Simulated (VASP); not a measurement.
Write the native input for VASP 6.6.1 that does the following.

```
Task                   : single point
Functional             : PBE
Potentials or basis    : VASP PAW PBE potentials, release 64 (Ge_d, P)
Cutoff                 : 500 eV
k mesh                 : 3 × 3 × 3
Occupations            : gaussian, width 0.2 eV
Spin                   : no spin polarisation
Dipole correction      : no
Further INCAR settings : ALGO = Normal; EDIFF = 1e-06; NBANDS = 62
```

The structure of Ge7P lies in POSCAR:

```
Ge7P
1.0
    6.4529117710      0.0000000000      0.0000000000
   -3.2264558855      5.5883855221      0.0000000000
    0.0000000000      0.0000000000      4.2100712216
Ge P
7 1
Direct
    0.5106792710      1.0213585419      0.0000000000
    0.5106792710      0.4893207290      0.0000000000
   -0.0213585419      0.4893207290      0.0000000000
    0.3134693770      0.1567346885      0.5000000000
    0.8432653115      0.1567346885      0.5000000000
    0.8432653115      0.6865306230      0.5000000000
    0.3333333333      0.6666666667      0.5000000000
    0.0000000000      0.0000000000      0.0000000000
```

The cell was generated, and may not be a known phase.

One way to write it, as run:

INCAR

```
SYSTEM = Ge7P
ALGO = Normal
EDIFF = 1E-6
ENCUT = 500
GGA = PE
GGA_COMPAT = .FALSE.
ISIF = 2
ISMEAR = 0
LASPH = .TRUE.
LCHARG = .FALSE.
LREAL = .FALSE.
LWAVE = .FALSE.
NBANDS = 62
NELM = 120
PREC = Accurate
SIGMA = 0.2
```

KPOINTS

```
k-points
0
G
  3 3 3
  0 0 0
```

Potentials or basis: VASP PAW PBE potentials, release 64 (Ge_d, P).

Run with:

```console
$ cat potpaw_PBE.64/Ge_d/POTCAR potpaw_PBE.64/P/POTCAR > POTCAR
$ mpirun -np 1 vasp_std > vasp.out
```

Results of the run:

- Pressure: -0.3 GPa
- Largest force: 0.011 eV/Å
- Band gap on the k mesh: zero (an odd number of electrons rules out a gap without spin polarisation)

Caveat: the k points lie up to 0.50 Å⁻¹ apart, too coarse for converged energies and pressures of a metal; an odd number of electrons without spin polarisation forces a metal; a magnetic or distorted state may lie lower.

Wall time 63 s on 1 thread of Intel Xeon 8481C, with other jobs on the host, peak memory 0.26 GiB.
